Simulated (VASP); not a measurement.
# GeAs5 (P6/mmm) in VASP: single point with PBE

Aim: the single point of GeAs5 with PBE.

Everything below comes from runs of VASP 6.6.1. Logs are shortened: lines on timing, memory, paths and dates and some standing lists are left out, and cuts for length are marked.

### Step 1. The cell of the first run

Symmetry: P6/mmm, No. 191, hexagonal system. Conventional cell: a = 4.851 Å, b = 4.851 Å, c = 9.734 Å, α = 90.00°, β = 90.00°, γ = 120.00°. Within 3.4 Å of Ge (site symmetry 6/mmm) lie 8 As at 2.59 to 2.80 Å. Within 3.0 Å of As (site symmetry 6/mmm) lie 2 As at 2.28 Å. Within 3.9 Å of As (site symmetry -6m2) lie 9 As at 2.80 to 3.81 Å and 3 Ge at 2.80 Å. As (site symmetry 6mm) has 1 As at 2.28 Å and 1 Ge at 2.59 Å within 3.0 Å.

### Step 2. Single point, PBE

INCAR reads:

```
SYSTEM = GeAs5
ALGO     = Normal         ! electronic algorithm
EDIFF    = 1E-6           ! SCF threshold, eV
ENCUT    = 500            ! plane-wave cutoff, eV
GGA      = PE             ! functional
GGA_COMPAT= .FALSE.      
ISIF     = 2              ! what is computed and relaxed
ISMEAR   = -4             ! smearing method
LASPH    = .TRUE.         ! aspherical terms in the spheres
LCHARG   = .FALSE.        ! write CHGCAR
LREAL    = .FALSE.        ! projectors in reciprocal space
LWAVE    = .FALSE.        ! write WAVECAR
NBANDS   = 28             ! bands
NELM     = 120            ! most SCF steps
PREC     = Accurate       ! precision mode
SIGMA    = 0.1            ! smearing width, eV
```

KPOINTS reads:

```
k-points
0
G
  12 12 4
  0 0 0
```

POSCAR reads:

```
GeAs5
1.0
    4.8513979881      0.0000000000      0.0000000000
   -2.4256989941      4.2014339015      0.0000000000
    0.0000000000      0.0000000000      9.7342748584
Ge As
1 5
Direct
    0.0000000000      0.0000000000      0.0000000000
    0.0000000000      0.0000000000      0.5000000000
    0.3333333333      0.6666666667      0.0000000000
    0.6666666667      0.3333333333      0.0000000000
    0.0000000000      0.0000000000      0.7340867037
    0.0000000000      0.0000000000      0.2659132963
```

Potentials or basis: VASP PAW PBE potentials, release 64 (Ge_d, As).

Run with:

```sh
$ cat potpaw_PBE.64/Ge_d/POTCAR potpaw_PBE.64/As/POTCAR > POTCAR
$ mpirun -np 1 vasp_std > vasp.out
```

OUTCAR:

```text
SYSTEM = GeAs5
   EDIFF = 1E-6
   ENCUT = 500
   GGA = PE
   ISIF = 2
   ISMEAR = -4
   LASPH = .TRUE.
   LREAL = .FALSE.
   NELM = 120
   PREC = Accurate

 ion  position               nearest neighbor table
   1  0.000  0.000  0.000-   5 2.59   6 2.59   3 2.80   4 2.80   3 2.80   4 2.80   4 2.80   3 2.80

   2  0.000  0.000  0.500-   5 2.28   6 2.28
   3  0.333  0.667  0.000-   4 2.80   4 2.80   1 2.80   1 2.80   1 2.80   4 2.80
   4  0.667  0.333  0.000-   3 2.80   3 2.80   1 2.80   1 2.80   1 2.80   3 2.80
   5  0.000  0.000  0.734-   2 2.28   1 2.59
   6  0.000  0.000  0.266-   2 2.28   1 2.59

  LATTYP: Found a hexagonal cell.
 ALAT       =     4.8513979881
 C/A-ratio  =     2.0064886209

  Lattice vectors:

 A1 = (   4.8513979881,   0.0000000000,   0.0000000000)
 A2 = (  -2.4256989941,   4.2014339015,   0.0000000000)
 A3 = (   0.0000000000,   0.0000000000,   9.7342748584)

Analysis of symmetry for initial positions (statically):
=====================================================================
 Subroutine PRICEL returns:
 Original cell was already a primitive cell.

 Routine SETGRP: Setting up the symmetry group for a
 hexagonal supercell.

 Subroutine GETGRP returns: Found 24 space group operations
 (whereof 24 operations were pure point group operations)
 out of a pool of 24 trial point group operations.

The static configuration has the point symmetry D_6h.

Analysis of symmetry for dynamics (positions and initial velocities):
=====================================================================
 Subroutine PRICEL returns:
 Original cell was already a primitive cell.

 Routine SETGRP: Setting up the symmetry group for a
 hexagonal supercell.

 Subroutine GETGRP returns: Found 24 space group operations
 (whereof 24 operations were pure point group operations)
 out of a pool of 24 trial point group operations.

The dynamic configuration has the point symmetry D_6h.

 Subroutine INISYM returns: Found 24 space group operations
 (whereof 24 operations are pure point group operations),
 and found     1 'primitive' translations

----------------------------------------------------------------------------------------

                                     Primitive cell

  volume of cell :     198.4120

  direct lattice vectors                    reciprocal lattice vectors
     4.851397988  0.000000000  0.000000000     0.206126152  0.119006989  0.000000000
    -2.425698994  4.201433901  0.000000000     0.000000000  0.238013979  0.000000000
     0.000000000  0.000000000  9.734274858     0.000000000  0.000000000  0.102729789

  length of vectors
     4.851397988  4.851397988  9.734274858     0.238013979  0.238013979  0.102729789

  position of ions in fractional coordinates (direct lattice)
     0.000000000  0.000000000  0.000000000
     0.000000000  0.000000000  0.500000000
     0.333333333  0.666666667  0.000000000
     0.666666667  0.333333333  0.000000000
     0.000000000  0.000000000  0.734086704
     0.000000000  0.000000000  0.265913296

  ion indices of the primitive-cell ions
   primitive index   ion index
                 1           1
                 2           2
                 3           3
                 4           4
                 5           5
                 6           6

----------------------------------------------------------------------------------------

 KPOINTS: k-points

Automatic generation of k-mesh.
 Grid dimensions read from file:
 generate k-points for:   12   12    4

 Generating k-lattice:

  Cartesian coordinates                     Fractional coordinates (reciprocal lattice)
     0.017177179  0.009917249  0.000000000     0.083333333  0.000000000  0.000000000
     0.000000000  0.019834498  0.000000000     0.000000000  0.083333333  0.000000000
     0.000000000  0.000000000  0.025682447     0.000000000  0.000000000  0.250000000

  Length of vectors
     0.019834498  0.019834498  0.025682447

  Shift w.r.t. Gamma in fractional coordinates (k-lattice)
     0.000000000  0.000000000  0.000000000

 TETIRR: Found    586 inequivalent tetrahedra from     3456

 Subroutine IBZKPT returns following result:
 ===========================================

 Found     57 irreducible k-points:

 Following reciprocal coordinates:
            Coordinates               Weight
  0.000000  0.000000  0.000000      1.000000
  0.083333 -0.000000  0.000000      6.000000
  0.166667 -0.000000  0.000000      6.000000
  0.250000 -0.000000  0.000000      6.000000
  0.333333  0.000000  0.000000      6.000000
  0.416667 -0.000000  0.000000      6.000000
[... 16 lines left out ...]
  0.250000 -0.000000  0.250000     12.000000
  0.333333  0.000000  0.250000     12.000000
 [... further k-points ...]
   k-points           NKPTS =     57   k-points in BZ     NKDIM =     57   number of bands    NBANDS=     28
   number of dos      NEDOS =    301   number of ions     NIONS =      6
   total plane-waves  NPLWV =  93312
   dimension x,y,z NGX =    36 NGY =   36 NGZ =   72
   dimension x,y,z NGXF=    72 NGYF=   72 NGZF=  144
   ions per type =               1   5
   NGX,Y,Z   is equivalent  to a cutoff of  12.34, 12.34, 12.30 a.u.
   NGXF,Y,Z  is equivalent  to a cutoff of  24.67, 24.67, 24.59 a.u.
 SYSTEM =  GeAs5
   PREC   = accura    normal or accurate (medium, high low for compatibility)
   ISTART =      0    job   : 0-new  1-cont  2-samecut
   ICHARG =      2    charge: 1-file 2-atom 10-const
   ISPIN  =      1    spin polarized calculation?
   LNONCOLLINEAR =      F non collinear calculations
   LSORBIT =      F    spin-orbit coupling
   LASPH  =      T    aspherical Exc in radial PAW
   ENCUT  =  500.0 eV  36.75 Ry    6.06 a.u.   8.85  8.85 17.75*2*pi/ulx,y,z
   NELM   =    120;   NELMIN=  2; NELMDL= -5     # of ELM steps
   EDIFF  = 0.1E-05   stopping-criterion for ELM
   LREAL  =      F    real-space projection
   EDIFFG = 0.1E-04   stopping-criterion for IOM
   NSW    =      0    number of steps for IOM
   IBRION =     -1    ionic relax: 0-MD 1-quasi-New 2-CG
   NFREE  =      0    steps in history (QN), initial steepest desc. (CG)
   ISIF   =      2    stress and relaxation
   ISYM   =      2    0-nonsym 1-usesym 2-fastsym
   POTIM  = 0.5000    time-step for ionic-motion
   TEBEG  =    0.0;   TEEND  =   0.0 temperature during run
   PSTRESS=    0.0 pullay stress
   NELECT =      39.0000    total number of electrons
   NUPDOWN=      -1.0000    fix difference up-down
   EMIN   =  10.00;   EMAX   =-10.00  energy-range for DOS
   EFERMI =   0.00;   METHOD = LEGACY
   ISMEAR =    -4;   SIGMA  =   0.10  broadening in eV -4-tet -1-fermi 0-gaus
   EFERMI_NEDOS =   21; number of points for ismear=-14 and -15
   IALGO  =     38    algorithm
   IMIX   =      4    mixing-type and parameters
     AMIX     =   0.40;   BMIX     =  1.00
     AMIX_MAG =   1.60;   BMIX_MAG =  1.00
  volume/ion in A,a.u.               =      33.07       223.16
  Fermi-wavevector in a.u.,A,eV,Ry     =   0.951861  1.798757 12.327423  0.906040
  Thomas-Fermi vector in A             =   2.080371
   LORBIT       =      0    0 simple, 1 ext, 2 COOP (PROOUT), +10 PAW based schemes
   GGA     = PE    functional components
   LHFCALC =     F    Hartree Fock is set to
   AEXX    =    0.0000 exact exchange contribution
   IVDW    =     0    specifies the selected vdW correction
   LEPSILON=     F    determine dielectric tensor
   LRPA    =     F    only Hartree local field effects (RPA)
 non-spin polarized calculation
 Fermi weights with tetrahedron method witout Bloechl corrections
  energy-cutoff  :      500.00
  volume of cell :      198.41
 maximum number of plane-waves:      5069
 NGX is ok and might be reduce to    36

 number of electron      38.9999989 magnetization

 Free energy of the ion-electron system (eV)
  ---------------------------------------------------
  ext. energy  EPLUGINS =         0.00000000
  ---------------------------------------------------
  free energy    TOTEN  =       -22.65946769 eV

  energy without entropy =      -22.65946769  energy(sigma->0) =      -22.65946769

 E-fermi :   1.3276     XC(G=0):  -7.8413

 val. band max:        1.4071286817   @ k =   0.1667   0.1667   0.0000
 cond. band min:       0.9466910557   @ k =   0.3333   0.3333   0.5000
 fundamental gap:     -0.4604376260
 Fermi energy:         1.3276039981

 k-point     1 :       0.0000    0.0000    0.0000
  band No.  band energies     occupation
      1     -23.5497      2.00000
      2     -23.5414      2.00000
      3     -23.5414      2.00000
      4     -23.5193      2.00000
      5     -23.5193      2.00000
      6     -12.1969      2.00000
[... 20 lines left out ...]
     27       5.1944      0.00000
     28       7.6735      0.00000

 k-point     2 :       0.0833   -0.0000    0.0000
  band No.  band energies     occupation
      1     -23.5496      2.00000
      2     -23.5415      2.00000
      3     -23.5413      2.00000
      4     -23.5193      2.00000
      5     -23.5193      2.00000
      6     -12.1448      2.00000
[... 20 lines left out ...]
     27       5.3415      0.00000
     28       7.5184      0.00000

 k-point     3 :       0.1667   -0.0000    0.0000
  band No.  band energies     occupation
      1     -23.5494      2.00000
      2     -23.5415      2.00000
      3     -23.5410      2.00000
      4     -23.5193      2.00000
      5     -23.5193      2.00000
      6     -11.9901      2.00000
[... 20 lines left out ...]
     27       5.7323      0.00000
     28       7.3632      0.00000

 k-point     4 :       0.2500   -0.0000    0.0000
  band No.  band energies     occupation
      1     -23.5491      2.00000
      2     -23.5416      2.00000
      3     -23.5406      2.00000
      4     -23.5194      2.00000
      5     -23.5193      2.00000
      6     -11.7406      2.00000
[... 578 lines left out ...]
     27       6.4588      0.00000
     28       7.2179      0.00000

 k-point    23 :       0.2500   -0.0000    0.2500
  band No.  band energies     occupation
      1     -23.5491      2.00000
      2     -23.5416      2.00000
      3     -23.5406      2.00000
      4     -23.5194      2.00000
      5     -23.5193      2.00000
      6     -11.7133      2.00000
[... 20 lines left out ...]
     27       6.3649      0.00000
     28       6.8220      0.00000

 k-point    24 :       0.3333    0.0000    0.2500
  band No.  band energies     occupation
      1     -23.5488      2.00000
      2     -23.5417      2.00000
      3     -23.5402      2.00000
      4     -23.5195      2.00000
      5     -23.5193      2.00000
      6     -11.3763      2.00000
[... 20 lines left out ...]
     27       6.0240      0.00000
     28       6.7208      0.00000

 [... further k-points ...]

------------------------ aborting loop because EDIFF is reached ----------------------------------------

  FORCE on cell =-STRESS in cart. coord.  units (eV):
  Direction    XX          YY          ZZ          XY          YZ          ZX
  --------------------------------------------------------------------------------------
  -------------------------------------------------------------------------------------
  Total        0.0059400      0.0059400      0.6438826     -0.0000000      0.0000000     -0.0000000
  in kB        0.0479656      0.0479656      5.1993517     -0.0000000      0.0000000     -0.0000000
  external PRESSURE =       1.7650943 kB  Pullay stress =       0.0000000 kB

 VOLUME and BASIS-vectors are now :
 -----------------------------------------------------------------------------
  energy-cutoff  :      500.00
  volume of cell :      198.41
      direct lattice vectors                 reciprocal lattice vectors
     4.851397988  0.000000000  0.000000000     0.206126152  0.119006989  0.000000000
    -2.425698994  4.201433901  0.000000000     0.000000000  0.238013979  0.000000000
     0.000000000  0.000000000  9.734274858     0.000000000  0.000000000  0.102729789

 POSITION                                       TOTAL-FORCE (eV/Angst)
 -----------------------------------------------------------------------------------
      0.00000      0.00000      0.00000        -0.000000      0.000000      0.000000
      0.00000      0.00000      4.86714        -0.000000      0.000000      0.000000
     -0.00000      2.80096      0.00000         0.000000     -0.000000      0.000000
      2.42570      1.40048      0.00000        -0.000000      0.000000     -0.000000
      0.00000      0.00000      7.14580         0.000000      0.000000      0.021391
      0.00000      0.00000      2.58847        -0.000000     -0.000000     -0.021391
 -----------------------------------------------------------------------------------
    total drift:                                0.000000     -0.000000      0.000000

  FREE ENERGIE OF THE ION-ELECTRON SYSTEM (eV)
  ---------------------------------------------------
  free  energy   TOTEN  =       -22.6594676932 eV

  energy  without entropy=      -22.6594676932  energy(sigma->0) =      -22.65946769
```

Wall time 4.1 min (1 thread of Intel Xeon (Emerald Rapids), shared host); peak memory 0.44 GiB.

What came out:

| Quantity | Value |
| --- | --- |
| Free energy | -22.6595 eV |
| Pressure | 0.2 GPa |
| Largest force | 0.021 eV/Å |
| Band gap on the k mesh | zero (an odd number of electrons rules out a gap without spin polarisation) |

Forces in eV/Å, atoms in the order of the input:
```
Ge   0.000  0.000  0.000
As   0.000  0.000  0.000
As   0.000  0.000  0.000
As   0.000  0.000  0.000
As   0.000  0.000  0.021
As   0.000  0.000 -0.021
```

Levels at points of the mesh, in eV from the Fermi level:
| k point | band 17 | band 18 | band 19 | band 20 | band 21 | band 22 |
| --- | --- | --- | --- | --- | --- | --- |
| (0.00, 0.00, 0.00) | -1.49 | -1.23 | -1.23 | -0.18 | -0.18 | 1.38 |
| (0.50, 0.00, 0.00) | -0.47 | -0.30 | 0.35 | 0.39 | 0.47 | 1.51 |
| (0.00, 0.00, 0.50) | -2.17 | -1.48 | -1.48 | 0.08 | 0.40 | 0.40 |
| (0.50, 0.00, 0.50) | -1.40 | -1.10 | -0.10 | 0.05 | 0.82 | 0.96 |

Caveat: an odd number of electrons without spin polarisation forces a metal; a magnetic or distorted state may lie lower; tetrahedron occupations give inexact forces and stress in metals.
